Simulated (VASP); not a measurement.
# SnSe: single point with LDA

The system is SnSe.

```
Sn Se
1.0
     0.00000    2.84480    2.84480
     2.84480    0.00000    2.84480
     2.84480    2.84480    0.00000
Sn Se
1 1
Direct
  0.00000 0.00000 0.00000
  0.50000 0.50000 0.50000
```

```json
{
 "Program": "VASP 6.6.1",
 "Task": "single point",
 "Functional": "LDA",
 "Potentials or basis": "VASP PAW LDA potentials, release 64 (Sn_d, Se)",
 "Cutoff": "500 eV",
 "k mesh": "8 × 8 × 8",
 "Occupations": "tetrahedron",
 "Spin": "no spin polarisation",
 "Dipole correction": "no",
 "Further INCAR settings": "ALGO = Normal; EDIFF = 1e-06; NBANDS = 17"
}
```

| Quantity | Value |
| --- | --- |
| Pressure | 8.2 GPa |
| Band gap on the k mesh | 0.60 eV (least direct gap 0.73 eV) |

Levels at points of the mesh, in eV from the valence-band top:
| k point | band 6 | band 7 | band 8 | band 9 | band 10 | band 11 | band 12 | band 13 | band 14 | band 15 |
| --- | --- | --- | --- | --- | --- | --- | --- | --- | --- | --- |
| (0.00, 0.00, 0.00) | -15.29 | -4.70 | -2.82 | -2.82 | -2.82 | 4.73 | 4.73 | 4.73 | 5.51 | 5.51 |
| (0.50, 0.00, 0.00) | -13.94 | -9.23 | -2.51 | -2.51 | -0.37 | 0.90 | 0.90 | 1.09 | 8.52 | 10.29 |
| (0.50, 0.50, 0.00) | -13.45 | -6.88 | -6.32 | -4.63 | -4.63 | 2.24 | 6.12 | 6.12 | 6.88 | 10.95 |

Run time: 14 s on 1 thread of Intel Xeon 8481C, with other jobs on the host, peak memory 0.16 GiB.

Caveat: the cell stands under pressure; semilocal functionals underestimate gaps, and a narrow one can read as zero; spin-orbit coupling is left out, which moves the levels of the heavy elements. A k mesh can miss the band edges.
